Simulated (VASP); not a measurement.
# Cr (I4/mmm) in VASP: notebook, part 2 of 2

VASP 6.6.1. Earlier steps stand in the parts before.

### 3 Single point, PBEsol (strain -0.0250 x Voigt [1, 0, 0, 0, 0, 0])

INCAR

```
ALGO = Fast ; EDIFF = 1E-6
ENCUT = 520 ; GGA = PS
ISIF = 2 ; ISMEAR = 0
LASPH = True ; LCHARG = False
LREAL = False ; LWAVE = False
NBANDS = 12 ; NELM = 100
PREC = Accurate ; SIGMA = 0.15
```

KPOINTS

```
k-points
0
Gamma
  24 24 24
```

POSCAR

```
Cr
1.0
   -1.4059012500      1.4419500000      1.4419500000
    1.4059012500     -1.4419500000      1.4419500000
    1.4059012500      1.4419500000     -1.4419500000
Cr
1
Direct
    0.0000000000      0.0000000000      0.0000000000
```

Potentials or basis: VASP PAW PBE potentials, release 64 (Cr_pv).

Command:

```console
$ cat potpaw_PBE.64/Cr_pv/POTCAR > POTCAR
$ mpirun -np 1 vasp_std > vasp.out
```

OUTCAR:

```text
EDIFF = 1E-6
   ENCUT = 520
   GGA = PS
   ISIF = 2
   ISMEAR = 0
   LASPH = True
   LREAL = False
   NELM = 100
   PREC = Accurate

 ion  position               nearest neighbor table
   1  0.000  0.000  0.000-

  LATTYP: Found a body centered tetragonal cell.
 ALAT       =     2.8839000000
 C/A-ratio  =     0.9750000000

  Lattice vectors:

 A1 = (  -1.4059012500,   1.4419500000,  -1.4419500000)
 A2 = (  -1.4059012500,  -1.4419500000,   1.4419500000)
 A3 = (   1.4059012500,   1.4419500000,   1.4419500000)

Analysis of symmetry for initial positions (statically):
=====================================================================
 Subroutine PRICEL returns:
 Original cell was already a primitive cell.

 Routine SETGRP: Setting up the symmetry group for a
 body centered tetragonal supercell.

 Subroutine GETGRP returns: Found 16 space group operations
 (whereof 16 operations were pure point group operations)
 out of a pool of 16 trial point group operations.

The static configuration has the point symmetry D_4h.

Analysis of symmetry for dynamics (positions and initial velocities):
=====================================================================
 Subroutine PRICEL returns:
 Original cell was already a primitive cell.

 Routine SETGRP: Setting up the symmetry group for a
 body centered tetragonal supercell.

 Subroutine GETGRP returns: Found 16 space group operations
 (whereof 16 operations were pure point group operations)
 out of a pool of 16 trial point group operations.

The dynamic configuration has the point symmetry D_4h.

 Subroutine INISYM returns: Found 16 space group operations
 (whereof 16 operations are pure point group operations),
 and found     1 'primitive' translations

----------------------------------------------------------------------------------------

                                     Primitive cell

  volume of cell :      11.6927

  direct lattice vectors                    reciprocal lattice vectors
    -1.405901250  1.441950000  1.441950000     0.000000000  0.346752661  0.346752661
     1.405901250 -1.441950000  1.441950000     0.355643755  0.000000000  0.346752661
     1.405901250  1.441950000 -1.441950000     0.355643755  0.346752661  0.000000000

  length of vectors
     2.476892797  2.476892797  2.476892797     0.490382316  0.496709058  0.496709058

  position of ions in fractional coordinates (direct lattice)
     0.000000000  0.000000000  0.000000000

  ion indices of the primitive-cell ions
   primitive index   ion index
                 1           1

----------------------------------------------------------------------------------------

 KPOINTS: k-points

Automatic generation of k-mesh.
 Grid dimensions read from file:
 generate k-points for:   24   24   24

 Generating k-lattice:

  Cartesian coordinates                     Fractional coordinates (reciprocal lattice)
     0.000000000  0.014448028  0.014448028     0.041666667  0.000000000  0.000000000
     0.014818490  0.000000000  0.014448028    -0.000000000  0.041666667  0.000000000
     0.014818490  0.014448028  0.000000000    -0.000000000  0.000000000  0.041666667

  Length of vectors
     0.020432597  0.020696211  0.020696211

  Shift w.r.t. Gamma in fractional coordinates (k-lattice)
     0.000000000  0.000000000  0.000000000

 Subroutine IBZKPT returns following result:
 ===========================================

 Found   1063 irreducible k-points:

 Following reciprocal coordinates:
            Coordinates               Weight
  0.000000  0.000000  0.000000      1.000000
  0.041667  0.000000  0.000000      4.000000
  0.083333  0.000000  0.000000      4.000000
  0.125000  0.000000  0.000000      4.000000
  0.166667  0.000000  0.000000      4.000000
  0.208333  0.000000  0.000000      4.000000
[... 16 lines left out ...]
  0.375000  0.041667  0.000000     16.000000
  0.416667  0.041667  0.000000     16.000000
 [... further k-points ...]
   k-points           NKPTS =   1063   k-points in BZ     NKDIM =   1063   number of bands    NBANDS=     12
   number of dos      NEDOS =    301   number of ions     NIONS =      1
   total plane-waves  NPLWV =   5832
   dimension x,y,z NGX =    18 NGY =   18 NGZ =   18
   dimension x,y,z NGXF=    36 NGYF=   36 NGZF=   36
   ions per type =               1
   NGX,Y,Z   is equivalent  to a cutoff of  12.08, 12.08, 12.08 a.u.
   NGXF,Y,Z  is equivalent  to a cutoff of  24.16, 24.16, 24.16 a.u.
 SYSTEM =  unknown system
   PREC   = accura    normal or accurate (medium, high low for compatibility)
   ISTART =      0    job   : 0-new  1-cont  2-samecut
   ICHARG =      2    charge: 1-file 2-atom 10-const
   ISPIN  =      1    spin polarized calculation?
   LNONCOLLINEAR =      F non collinear calculations
   LSORBIT =      F    spin-orbit coupling
   LASPH  =      T    aspherical Exc in radial PAW
   ENCUT  =  520.0 eV  38.22 Ry    6.18 a.u.   4.61  4.61  4.61*2*pi/ulx,y,z
   NELM   =    100;   NELMIN=  2; NELMDL= -5     # of ELM steps
   EDIFF  = 0.1E-05   stopping-criterion for ELM
   LREAL  =      F    real-space projection
   EDIFFG = 0.1E-04   stopping-criterion for IOM
   NSW    =      0    number of steps for IOM
   IBRION =     -1    ionic relax: 0-MD 1-quasi-New 2-CG
   NFREE  =      0    steps in history (QN), initial steepest desc. (CG)
   ISIF   =      2    stress and relaxation
   ISYM   =      2    0-nonsym 1-usesym 2-fastsym
   POTIM  = 0.5000    time-step for ionic-motion
   TEBEG  =    0.0;   TEEND  =   0.0 temperature during run
   PSTRESS=    0.0 pullay stress
   NELECT =      12.0000    total number of electrons
   NUPDOWN=      -1.0000    fix difference up-down
   EMIN   =  10.00;   EMAX   =-10.00  energy-range for DOS
   EFERMI =   0.00;   METHOD = LEGACY
   ISMEAR =     0;   SIGMA  =   0.15  broadening in eV -4-tet -1-fermi 0-gaus
   EFERMI_NEDOS =   21; number of points for ismear=-14 and -15
   IALGO  =     68    algorithm
   IMIX   =      4    mixing-type and parameters
     AMIX     =   0.40;   BMIX     =  1.00
     AMIX_MAG =   1.60;   BMIX_MAG =  1.00
  volume/ion in A,a.u.               =      11.69        78.91
  Fermi-wavevector in a.u.,A,eV,Ry     =   1.651316  3.120535 37.100970  2.726844
  Thomas-Fermi vector in A             =   2.740116
   LORBIT       =      0    0 simple, 1 ext, 2 COOP (PROOUT), +10 PAW based schemes
   GGA     = PS    functional components
   LHFCALC =     F    Hartree Fock is set to
   AEXX    =    0.0000 exact exchange contribution
   IVDW    =     0    specifies the selected vdW correction
   LEPSILON=     F    determine dielectric tensor
   LRPA    =     F    only Hartree local field effects (RPA)
 non-spin polarized calculation
 RMM-DIIS sequential band-by-band and
 Gauss-broadening in eV      SIGMA  =   0.15
  energy-cutoff  :      520.00
  volume of cell :       11.69
 maximum number of plane-waves:       333
   NGX =  9   NGY =  9   NGZ =  9

 number of electron      11.9999989 magnetization

 Free energy of the ion-electron system (eV)
  ---------------------------------------------------
  ext. energy  EPLUGINS =         0.00000000
  ---------------------------------------------------
  free energy    TOTEN  =       -10.21834129 eV

  energy without entropy =      -10.21101609  energy(sigma->0) =      -10.21467869

 E-fermi :  10.6603     XC(G=0): -13.7623

 val. band max:       10.6573972500   @ k =  -0.1667   0.2083   0.0833
 cond. band min:      10.6627950971   @ k =   0.3333  -0.2917   0.2083
 fundamental gap:      0.0053978471
 Fermi energy:        10.6603050273

 k-point     1 :       0.0000    0.0000    0.0000
  band No.  band energies     occupation
      1     -31.9536      2.00000
      2     -31.9536      2.00000
      3     -31.9401      2.00000
      4       2.8121      2.00000
      5       9.6198      2.00000
      6       9.8300      2.00000
      7       9.8300      2.00000
      8      11.6337      0.00000
      9      11.8523      0.00000
     10      17.7263      0.00000
     11      32.6572      0.00000
     12      32.6616      0.00000
[... 331 lines left out ...]
 k-point    24 :       0.4167    0.0417    0.0000
  band No.  band energies     occupation
      1     -32.8109      2.00000
      2     -32.2037      2.00000
      3     -31.9548      2.00000
      4       6.3184      2.00000
      5       8.4527      2.00000
      6      10.8678      0.05048
      7      11.6139      0.00000
      8      12.1092      0.00000
      9      13.4125      0.00000
     10      17.7242      0.00000
     11      20.9286      0.00000
     12      28.0073      0.00000

 [... further k-points ...]

------------------------ aborting loop because EDIFF is reached ----------------------------------------

  FORCE on cell =-STRESS in cart. coord.  units (eV):
  Direction    XX          YY          ZZ          XY          YZ          ZX
  --------------------------------------------------------------------------------------
  -------------------------------------------------------------------------------------
  Total       -0.4785291     -1.1204400     -1.1204400     -0.0000000      0.0000000      0.0000000
  in kB      -65.5697778   -153.5267224   -153.5267224     -0.0000000      0.0000000      0.0000000
  external PRESSURE =    -124.2077409 kB  Pullay stress =       0.0000000 kB

 VOLUME and BASIS-vectors are now :
 -----------------------------------------------------------------------------
  energy-cutoff  :      520.00
  volume of cell :       11.69
      direct lattice vectors                 reciprocal lattice vectors
    -1.405901250  1.441950000  1.441950000     0.000000000  0.346752661  0.346752661
     1.405901250 -1.441950000  1.441950000     0.355643755  0.000000000  0.346752661
     1.405901250  1.441950000 -1.441950000     0.355643755  0.346752661  0.000000000

 POSITION                                       TOTAL-FORCE (eV/Angst)
 -----------------------------------------------------------------------------------
      0.00000      0.00000      0.00000        -0.000000      0.000000      0.000000
 -----------------------------------------------------------------------------------
    total drift:                                0.000000      0.000000     -0.000000

  FREE ENERGIE OF THE ION-ELECTRON SYSTEM (eV)
  ---------------------------------------------------
  free  energy   TOTEN  =       -10.2183412858 eV

  energy  without entropy=      -10.2110160863  energy(sigma->0) =      -10.21467869
```

OSZICAR:

```text
N       E                     dE             d eps       ncg     rms          rms(c)
DAV:   1     0.799337291680E+02    0.79934E+02   -0.71053E+03 25664   0.119E+03
DAV:   2    -0.109077846297E+02   -0.90842E+02   -0.87648E+02 26032   0.298E+02
DAV:   3    -0.121285639109E+02   -0.12208E+01   -0.12134E+01 28344   0.413E+01
DAV:   4    -0.121349239495E+02   -0.63600E-02   -0.63599E-02 27264   0.298E+00
DAV:   5    -0.121349994770E+02   -0.75527E-04   -0.75527E-04 27836   0.300E-01    0.137E+01
RMM:   6    -0.102500777416E+02    0.18849E+01   -0.47447E+00 27295   0.256E+01    0.218E+00
RMM:   7    -0.102309308313E+02    0.19147E-01   -0.82110E-02 28612   0.348E+00    0.114E+00
RMM:   8    -0.102190771125E+02    0.11854E-01   -0.10975E-02 29679   0.114E+00    0.260E-01
RMM:   9    -0.102183151035E+02    0.76201E-03   -0.26352E-03 29263   0.685E-01    0.344E-02
RMM:  10    -0.102183430854E+02   -0.27982E-04   -0.21787E-04 30233   0.219E-01    0.119E-02
RMM:  11    -0.102183415449E+02    0.15405E-05   -0.20901E-05 29407   0.670E-02    0.307E-03
RMM:  12    -0.102183412858E+02    0.25902E-06   -0.46418E-06 22112   0.291E-02
   1 F= -.10218341E+02 E0= -.10214679E+02  d E =-.732520E-02
```

stdout:

```text
POSCAR found type information on POSCAR Cr
 POSCAR found :  1 types and       1 ions
 scaLAPACK will be used
 -----------------------------------------------------------------------------
|                                                                             |
|                                                                             |
|     You enforced a specific xc type in the INCAR file but a different       |
|     I HOPE YOU KNOW WHAT YOU ARE DOING!                                     |
|                                                                             |
 -----------------------------------------------------------------------------

 LDA part: xc-table for (Slater+PW92), standard interpolation
 POSCAR, INCAR and KPOINTS ok, starting setup
 FFT: planning ... GRIDC
 FFT: planning ... GRID_SOFT
 FFT: planning ... GRID
 WAVECAR not read
 entering main loop
WARNING in EDDRMM: call to ZHEGV failed, returncode =   6  3     12
WARNING in EDDRMM: call to ZHEGV failed, returncode =   8  4     10
WARNING in EDDRMM: call to ZHEGV failed, returncode =   6  3     10
WARNING in EDDRMM: call to ZHEGV failed, returncode =   6  3      9
```

It took 52 s on 1 thread of Intel Xeon 6975P-C (Granite Rapids), shared host; peak memory 0.24 GiB.

Results:

```
Free energy            : -10.2183 eV
Pressure               : -12.4 GPa
Band gap on the k mesh : zero (band 6 reaches 13.06 eV, above the bottom of band 7 at 9.81 eV)
```

Caveat: the cell differs from its parent crystal (strain -0.0250 x Voigt [1, 0, 0, 0, 0, 0]); the PAW data sets were made with another functional, which shifts forces and pressure a little; the run has no spin polarisation. Spin polarisation is off, so any magnetic state and its effect on volume and gap are missing.
